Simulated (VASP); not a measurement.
# Ga16HN16 (a cell with a defect): single point with PBE

System: Ga16HN16 (a cell with a defect).

```xyz
33
Lattice="6.4372 0.0000 0.0000 -3.2186 5.5748 0.0000 0.0000 0.0000 10.4871" Properties=species:S:1:pos:R:3 pbc="T T T"
Ga    1.5935    0.9183    2.6465
Ga   -0.0125    1.8754    5.2165
Ga    1.5988    0.9214    7.6776
Ga   -0.0292    1.9187   10.5257
Ga    0.0199    3.7263    2.6411
Ga   -1.5993    4.6239    5.2165
Ga    0.0155    3.7236    7.8394
Ga   -1.5701    4.5874   10.5256
Ga    4.8428    0.9146    2.6510
Ga    3.2159    1.8551    5.2175
Ga    4.8169    0.9489    7.8369
Ga    3.4137    1.9691   10.6188
Ga    3.2150    3.7340    2.6510
Ga    1.6209    4.6508    5.2526
Ga    3.2316    3.6947    7.8368
Ga    1.6189    4.6494   10.5217
N     1.5979    0.9209    4.5906
N     0.0028    1.8652    1.9673
N     1.1582    0.6668    9.5686
N    -0.0229    1.8813    7.1578
N     0.0248    3.7292    4.5718
N    -1.6005    4.6420    1.9673
N     0.0517    3.7446    9.8236
N    -1.5993    4.6119    7.1578
N     4.8238    0.9323    4.5831
N     3.2073    1.8500    2.0009
N     4.7852    0.9572    9.8381
N     3.2076    1.8502    7.1878
N     3.2207    3.7090    4.5832
N     1.6246    4.6527    1.9651
N     3.2232    3.6629    9.8379
N     1.6340    4.6584    7.2269
H     0.3172    0.1814   -1.2176
```

```yaml
Program: VASP 6.6.1
Task: single point
Functional: PBE
Potentials_or_basis: VASP PAW PBE potentials, release 64 (Ga_d, N, H)
Cutoff: 520 eV
k_mesh: 1 × 1 × 1
Occupations: fermi-dirac, width 0.01 eV
Spin: no spin polarisation
Dipole_correction: no
Charge: 1
Further_INCAR_settings: LREAL = Auto; ALGO = Normal; EDIFF = 1e-06; NBANDS = 166; NELECT = 288.0
```

- Largest force: 0.025 eV/Å

Forces in eV/Å, atoms in the order of the input:
```
Ga  -0.002 -0.001  0.004
Ga   0.000 -0.003  0.000
Ga   0.008  0.004 -0.002
Ga   0.005  0.012  0.014
Ga   0.002  0.002  0.008
Ga  -0.002 -0.001  0.001
Ga  -0.005  0.001 -0.009
Ga   0.013  0.000  0.015
Ga   0.000 -0.007  0.004
Ga   0.002  0.000 -0.004
Ga   0.002 -0.004 -0.007
Ga   0.010  0.007 -0.005
Ga  -0.006  0.005  0.005
Ga   0.001  0.000 -0.005
Ga   0.000  0.003 -0.009
Ga  -0.010 -0.006  0.006
N   -0.001  0.001 -0.001
N    0.000  0.002 -0.007
N    0.013  0.010 -0.001
N    0.007  0.000  0.005
N   -0.002 -0.002 -0.002
N    0.002 -0.001 -0.008
N    0.000 -0.001  0.004
N    0.003  0.004  0.004
N    0.001  0.004 -0.001
N   -0.001 -0.002 -0.011
N   -0.011  0.006  0.002
N   -0.009 -0.004  0.010
N    0.003 -0.001 -0.001
N    0.001  0.002 -0.003
N   -0.002 -0.014  0.004
N   -0.002 -0.003  0.006
H   -0.018 -0.011 -0.013
```

Levels at points of the mesh, in eV from the Fermi level:
```tsv
k point	band 141	band 142	band 143	band 144	band 145	band 146	band 147	band 148
(0.00, 0.00, 0.00)	-0.86	-0.53	-0.38	-0.32	1.09	2.54	3.31	3.48
```

It took 2.8 min on 1 thread of Intel(R) Xeon(R) Platinum 8375C CPU @ 2.90GHz (Ice Lake) (shared host), peak memory 0.41 GiB.

Caveat: the k points lie up to 1.13 Å⁻¹ apart, too coarse for converged energies, forces and pressures; the cell carries a net charge on a neutralising background, which shifts energy and pressure; the cell is charged against a uniform background, so pressure and absolute levels hang on convention.
